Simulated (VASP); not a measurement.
# LaB6 (Pm-3m) in VASP: single point with PBE

Aim: the single point of LaB6 with PBE.

Program: VASP 6.6.1. These are calculated values, not measurements. Logs are shortened: lines on timing, memory, paths and dates and some standing lists are left out, and cuts for length are marked.

### Step 1. The cell of the first run

The structure is cubic, space group Pm-3m (No. 221). The conventional cell has a = 4.155 Å, b = 4.155 Å, c = 4.155 Å, α = 90.00°, β = 90.00°, γ = 90.00°. La (site symmetry m-3m) has 24 B at 3.05 Å and 6 La at 4.15 Å within 4.2 Å. B (site symmetry 4mm) has 5 B at 1.66 to 1.76 Å within 2.2 Å.

### Step 2. Single point, PBE

The input, INCAR:

```
SYSTEM = LaB6
PREC = Accurate ; ENCUT = 520
EDIFF = 1E-6 ; ISMEAR = 0
SIGMA = 0.1 ; LREAL = .False.
LASPH = .True. ; NELM = 60
ALGO = Fast ; ISIF = 2
LWAVE = .False. ; LCHARG = .False.
GGA = PE ; NBANDS = 24
```

The input, KPOINTS:

```
regular mesh
0
Gamma
  8 8 8
  0 0 0
```

The input, POSCAR:

```
LaB6
1.0
    4.1546928025      0.0000000000      0.0000000000
    0.0000000000      4.1546928025      0.0000000000
    0.0000000000      0.0000000000      4.1546928025
La B
1 6
Direct
    0.0000000000      0.0000000000      0.0000000000
    0.1998272925      0.5000000000      0.5000000000
    0.5000000000      0.1998272925      0.5000000000
    0.8001727075      0.5000000000      0.5000000000
    0.5000000000      0.8001727075      0.5000000000
    0.5000000000      0.5000000000      0.1998272925
    0.5000000000      0.5000000000      0.8001727075
```

Potentials or basis: VASP PAW PBE potentials, release 64 (La, B).

Run with:

```console
$ cat potpaw_PBE.64/La/POTCAR potpaw_PBE.64/B/POTCAR > POTCAR
$ mpirun -np 1 vasp_std > vasp.out
```

OUTCAR:

```text
SYSTEM = LaB6
   PREC = Accurate
   ENCUT = 520
   EDIFF = 1E-6
   ISMEAR = 0
   LREAL = .False.
   LASPH = .True.
   NELM = 60
   ISIF = 2
   GGA = PE

 ion  position               nearest neighbor table
   1  0.000  0.000  0.000-
   2  0.200  0.500  0.500-   4 1.66   3 1.76   5 1.76   6 1.76   7 1.76
   3  0.500  0.200  0.500-   5 1.66   4 1.76   2 1.76   6 1.76   7 1.76
   4  0.800  0.500  0.500-   2 1.66   3 1.76   5 1.76   6 1.76   7 1.76
   5  0.500  0.800  0.500-   3 1.66   2 1.76   4 1.76   6 1.76   7 1.76
   6  0.500  0.500  0.200-   7 1.66   3 1.76   4 1.76   5 1.76   2 1.76
   7  0.500  0.500  0.800-   6 1.66   3 1.76   4 1.76   5 1.76   2 1.76

  LATTYP: Found a simple cubic cell.
 ALAT       =     4.1546928025

  Lattice vectors:

 A1 = (   4.1546928025,   0.0000000000,   0.0000000000)
 A2 = (   0.0000000000,   4.1546928025,   0.0000000000)
 A3 = (   0.0000000000,   0.0000000000,   4.1546928025)

Analysis of symmetry for initial positions (statically):
=====================================================================
 Subroutine PRICEL returns:
 Original cell was already a primitive cell.

 Routine SETGRP: Setting up the symmetry group for a
 simple cubic supercell.

 Subroutine GETGRP returns: Found 48 space group operations
 (whereof 48 operations were pure point group operations)
 out of a pool of 48 trial point group operations.

The static configuration has the point symmetry O_h .

Analysis of symmetry for dynamics (positions and initial velocities):
=====================================================================
 Subroutine PRICEL returns:
 Original cell was already a primitive cell.

 Routine SETGRP: Setting up the symmetry group for a
 simple cubic supercell.

 Subroutine GETGRP returns: Found 48 space group operations
 (whereof 48 operations were pure point group operations)
 out of a pool of 48 trial point group operations.

The dynamic configuration has the point symmetry O_h .

 Subroutine INISYM returns: Found 48 space group operations
 (whereof 48 operations are pure point group operations),
 and found     1 'primitive' translations

----------------------------------------------------------------------------------------

                                     Primitive cell

  volume of cell :      71.7161

  direct lattice vectors                    reciprocal lattice vectors
     4.154692802  0.000000000  0.000000000     0.240691682  0.000000000  0.000000000
     0.000000000  4.154692802  0.000000000     0.000000000  0.240691682  0.000000000
     0.000000000  0.000000000  4.154692802     0.000000000  0.000000000  0.240691682

  length of vectors
     4.154692802  4.154692802  4.154692802     0.240691682  0.240691682  0.240691682

  position of ions in fractional coordinates (direct lattice)
     0.000000000  0.000000000  0.000000000
     0.199827292  0.500000000  0.500000000
     0.500000000  0.199827292  0.500000000
     0.800172708  0.500000000  0.500000000
     0.500000000  0.800172708  0.500000000
     0.500000000  0.500000000  0.199827292
     0.500000000  0.500000000  0.800172708

  ion indices of the primitive-cell ions
   primitive index   ion index
                 1           1
                 2           2
                 3           3
                 4           4
                 5           5
                 6           6
                 7           7

----------------------------------------------------------------------------------------

 KPOINTS: regular mesh

Automatic generation of k-mesh.
 Grid dimensions read from file:
 generate k-points for:    8    8    8

 Generating k-lattice:

  Cartesian coordinates                     Fractional coordinates (reciprocal lattice)
     0.030086460  0.000000000  0.000000000     0.125000000  0.000000000  0.000000000
     0.000000000  0.030086460  0.000000000     0.000000000  0.125000000  0.000000000
     0.000000000  0.000000000  0.030086460     0.000000000  0.000000000  0.125000000

  Length of vectors
     0.030086460  0.030086460  0.030086460

  Shift w.r.t. Gamma in fractional coordinates (k-lattice)
     0.000000000  0.000000000  0.000000000

 Subroutine IBZKPT returns following result:
 ===========================================

 Found     35 irreducible k-points:

 Following reciprocal coordinates:
            Coordinates               Weight
  0.000000  0.000000  0.000000      1.000000
  0.125000  0.000000  0.000000      6.000000
  0.250000  0.000000  0.000000      6.000000
  0.375000  0.000000  0.000000      6.000000
  0.500000  0.000000  0.000000      3.000000
  0.125000  0.125000  0.000000     12.000000
[... 16 lines left out ...]
  0.375000  0.375000  0.125000     24.000000
  0.500000  0.375000  0.125000     24.000000
 [... further k-points ...]
   k-points           NKPTS =     35   k-points in BZ     NKDIM =     35   number of bands    NBANDS=     24
   number of dos      NEDOS =    301   number of ions     NIONS =      7
   total plane-waves  NPLWV =  32768
   dimension x,y,z NGX =    32 NGY =   32 NGZ =   32
   dimension x,y,z NGXF=    64 NGYF=   64 NGZF=   64
   ions per type =               1   6
   NGX,Y,Z   is equivalent  to a cutoff of  12.80, 12.80, 12.80 a.u.
   NGXF,Y,Z  is equivalent  to a cutoff of  25.61, 25.61, 25.61 a.u.
 SYSTEM =  LaB6
   PREC   = accura    normal or accurate (medium, high low for compatibility)
   ISTART =      0    job   : 0-new  1-cont  2-samecut
   ICHARG =      2    charge: 1-file 2-atom 10-const
   ISPIN  =      1    spin polarized calculation?
   LNONCOLLINEAR =      F non collinear calculations
   LSORBIT =      F    spin-orbit coupling
   LASPH  =      T    aspherical Exc in radial PAW
   ENCUT  =  520.0 eV  38.22 Ry    6.18 a.u.   7.72  7.72  7.72*2*pi/ulx,y,z
   NELM   =     60;   NELMIN=  2; NELMDL= -5     # of ELM steps
   EDIFF  = 0.1E-05   stopping-criterion for ELM
   LREAL  =      F    real-space projection
   EDIFFG = 0.1E-04   stopping-criterion for IOM
   NSW    =      0    number of steps for IOM
   IBRION =     -1    ionic relax: 0-MD 1-quasi-New 2-CG
   NFREE  =      0    steps in history (QN), initial steepest desc. (CG)
   ISIF   =      2    stress and relaxation
   ISYM   =      2    0-nonsym 1-usesym 2-fastsym
   POTIM  = 0.5000    time-step for ionic-motion
   TEBEG  =    0.0;   TEEND  =   0.0 temperature during run
   PSTRESS=    0.0 pullay stress
   NELECT =      29.0000    total number of electrons
   NUPDOWN=      -1.0000    fix difference up-down
   EMIN   =  10.00;   EMAX   =-10.00  energy-range for DOS
   EFERMI =   0.00;   METHOD = LEGACY
   ISMEAR =     0;   SIGMA  =   0.10  broadening in eV -4-tet -1-fermi 0-gaus
   EFERMI_NEDOS =   21; number of points for ismear=-14 and -15
   IALGO  =     68    algorithm
   IMIX   =      4    mixing-type and parameters
     AMIX     =   0.40;   BMIX     =  1.00
     AMIX_MAG =   1.60;   BMIX_MAG =  1.00
  volume/ion in A,a.u.               =      10.25        69.14
  Fermi-wavevector in a.u.,A,eV,Ry     =   1.210603  2.287709 19.940165  1.465561
  Thomas-Fermi vector in A             =   2.346145
   LORBIT       =      0    0 simple, 1 ext, 2 COOP (PROOUT), +10 PAW based schemes
   GGA     = PE    functional components
   LHFCALC =     F    Hartree Fock is set to
   AEXX    =    0.0000 exact exchange contribution
   IVDW    =     0    specifies the selected vdW correction
   LEPSILON=     F    determine dielectric tensor
   LRPA    =     F    only Hartree local field effects (RPA)
 non-spin polarized calculation
 RMM-DIIS sequential band-by-band and
 Gauss-broadening in eV      SIGMA  =   0.10
  energy-cutoff  :      520.00
  volume of cell :       71.72
 maximum number of plane-waves:      1956
 NGX is ok and might be reduce to    32

 number of electron      29.0000003 magnetization

 Free energy of the ion-electron system (eV)
  ---------------------------------------------------
  ext. energy  EPLUGINS =         0.00000000
  ---------------------------------------------------
  free energy    TOTEN  =       -49.05488102 eV

  energy without entropy =      -49.05109614  energy(sigma->0) =      -49.05298858

 E-fermi :   8.5133     XC(G=0): -11.2593

 val. band max:        8.3896119045   @ k =   0.3750   0.2500   0.1250
 cond. band min:       8.5215111280   @ k =   0.2500   0.2500   0.0000
 fundamental gap:      0.1318992235
 Fermi energy:         8.5133182091

 k-point     1 :       0.0000    0.0000    0.0000
  band No.  band energies     occupation
      1     -24.5010      2.00000
      2      -8.2262      2.00000
      3      -8.2262      2.00000
      4      -8.2262      2.00000
      5      -6.9601      2.00000
      6       0.6664      2.00000
[... 16 lines left out ...]
     23      10.5643      0.00000
     24      11.7051      0.00000

 k-point     2 :       0.1250    0.0000    0.0000
  band No.  band energies     occupation
      1     -24.4974      2.00000
      2      -8.3854      2.00000
      3      -8.2145      2.00000
      4      -8.2145      2.00000
      5      -6.7913      2.00000
      6      -0.1535      2.00000
[... 16 lines left out ...]
     23      10.6951      0.00000
     24      11.6717      0.00000

 k-point     3 :       0.2500    0.0000    0.0000
  band No.  band energies     occupation
      1     -24.4889      2.00000
      2      -8.6816      2.00000
      3      -8.1860      2.00000
      4      -8.1860      2.00000
      5      -6.4555      2.00000
      6      -1.1070      2.00000
[... 16 lines left out ...]
     23      11.1041      0.00000
     24      11.1763      0.00000
[... 514 lines left out ...]
 k-point    23 :       0.3750    0.3750    0.1250
  band No.  band energies     occupation
      1     -24.4568      2.00000
      2      -8.6590      2.00000
      3      -8.5729      2.00000
      4      -8.1690      2.00000
      5      -6.2948      2.00000
      6      -1.0427      2.00000
[... 16 lines left out ...]
     23      11.3271      0.00000
     24      11.9386      0.00000

 k-point    24 :       0.5000    0.3750    0.1250
  band No.  band energies     occupation
      1     -24.4534      2.00000
      2      -8.6871      2.00000
      3      -8.5649      2.00000
      4      -8.1566      2.00000
      5      -6.3298      2.00000
      6      -1.0676      2.00000
[... 16 lines left out ...]
     23      11.5810      0.00000
     24      12.4992      0.00000

 [... further k-points ...]

------------------------ aborting loop because EDIFF is reached ----------------------------------------

  FORCE on cell =-STRESS in cart. coord.  units (eV):
  Direction    XX          YY          ZZ          XY          YZ          ZX
  --------------------------------------------------------------------------------------
  -------------------------------------------------------------------------------------
  Total       -0.0347324     -0.0347324     -0.0347324     -0.0000000     -0.0000000      0.0000000
  in kB       -0.7759410     -0.7759410     -0.7759410     -0.0000000     -0.0000000      0.0000000
  external PRESSURE =      -0.7759410 kB  Pullay stress =       0.0000000 kB

 VOLUME and BASIS-vectors are now :
 -----------------------------------------------------------------------------
  energy-cutoff  :      520.00
  volume of cell :       71.72
      direct lattice vectors                 reciprocal lattice vectors
     4.154692802  0.000000000  0.000000000     0.240691682  0.000000000  0.000000000
     0.000000000  4.154692802  0.000000000     0.000000000  0.240691682  0.000000000
     0.000000000  0.000000000  4.154692802     0.000000000  0.000000000  0.240691682

 POSITION                                       TOTAL-FORCE (eV/Angst)
 -----------------------------------------------------------------------------------
      0.00000      0.00000      0.00000         0.000000      0.000000      0.000000
      0.83022      2.07735      2.07735        -0.016101     -0.000000      0.000000
      2.07735      0.83022      2.07735         0.000000     -0.016101     -0.000000
      3.32447      2.07735      2.07735         0.016101      0.000000     -0.000000
      2.07735      3.32447      2.07735        -0.000000      0.016101     -0.000000
      2.07735      2.07735      0.83022        -0.000000      0.000000     -0.016101
      2.07735      2.07735      3.32447         0.000000     -0.000000      0.016101
 -----------------------------------------------------------------------------------
    total drift:                                0.000000     -0.000000     -0.000000

  FREE ENERGIE OF THE ION-ELECTRON SYSTEM (eV)
  ---------------------------------------------------
  free  energy   TOTEN  =       -49.0548810219 eV

  energy  without entropy=      -49.0510961352  energy(sigma->0) =      -49.05298858
```

Wall time 5.1 min (1 thread of Oxide Virtual Turin-like, shared host); peak memory 0.19 GiB.

Results:

* Free energy: -49.0549 eV
* Pressure: -0.1 GPa
* Largest force: 0.016 eV/Å
* Band gap on the k mesh: zero (an odd number of electrons rules out a gap without spin polarisation)

Forces in eV/Å, atoms in the order of the input:
```
La   0.000  0.000  0.000
B   -0.016  0.000  0.000
B    0.000 -0.016  0.000
B    0.016  0.000  0.000
B    0.000  0.016  0.000
B    0.000  0.000 -0.016
B    0.000  0.000  0.016
```

Caveat: spin-orbit coupling is left out, which moves the levels of the heavy elements; an odd number of electrons without spin polarisation forces a metal; a magnetic or distorted state may lie lower.

The gap in the log of VASP goes by the Fermi energy; the results here count the filled bands.